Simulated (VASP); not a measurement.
Here is a VASP 6.6.1 calculation.

INCAR

```
SYSTEM = Sm4TaI
PREC = Accurate
ENCUT = 500
EDIFF = 1E-6
ISMEAR = 0
SIGMA = 0.1
LREAL = .FALSE.
LASPH = .TRUE.
NELM = 200
ALGO = Normal
ISIF = 2
LWAVE = .FALSE.
LCHARG = .FALSE.
GGA = PE
NBANDS = 40
GGA_COMPAT = .FALSE.
LMAXMIX = 6
```

The input KPOINTS:

```
regular mesh
0
G
  4 4 4
  0 0 0
```

The input POSCAR:

```
Sm4TaI
1.0
    4.6212751000      0.0000000000      0.0000000000
    0.0000000000      4.6212751000      0.0000000000
    0.0000000000      0.0000000000      6.6901404700
Sm Ta I
4 1 1
Direct
    0.5000000000      0.0000000000      0.7312811000
    0.0000000000      0.5000000000      0.2687189000
    0.5000000000      0.0000000000      0.2687189000
    0.0000000000      0.5000000000      0.7312811000
    0.5000000000      0.5000000000      0.5000000000
    0.0000000000      0.0000000000      0.0000000000
```

Potentials or basis: VASP PAW PBE potentials, release 64 (Sm_3, Ta_pv, I), 4f in core.

Command:

```console
$ cat potpaw_PBE.64/Sm_3/POTCAR potpaw_PBE.64/Ta_pv/POTCAR potpaw_PBE.64/I/POTCAR > POTCAR
$ mpirun -np 1 vasp_std > vasp.out
```

(1) What does it give for the largest force?

(2) What does it give for the band gap on the k mesh?

Answers

(1) 0.233 eV/Å.

(2) zero (bands 31 and 32 overlap by 0.30 eV).

Caveat: spin-orbit coupling is left out, which moves the levels of the heavy elements; the 4f electrons are frozen in the core, so they carry no moment and show no levels; the run has no spin polarisation.

Run time: the PBE single point behind this (6 atoms in its input) took 53 s of wall time on one MPI rank of AMD EPYC 9R45 (Zen 5). The host was shared with other jobs, which can slow a run.
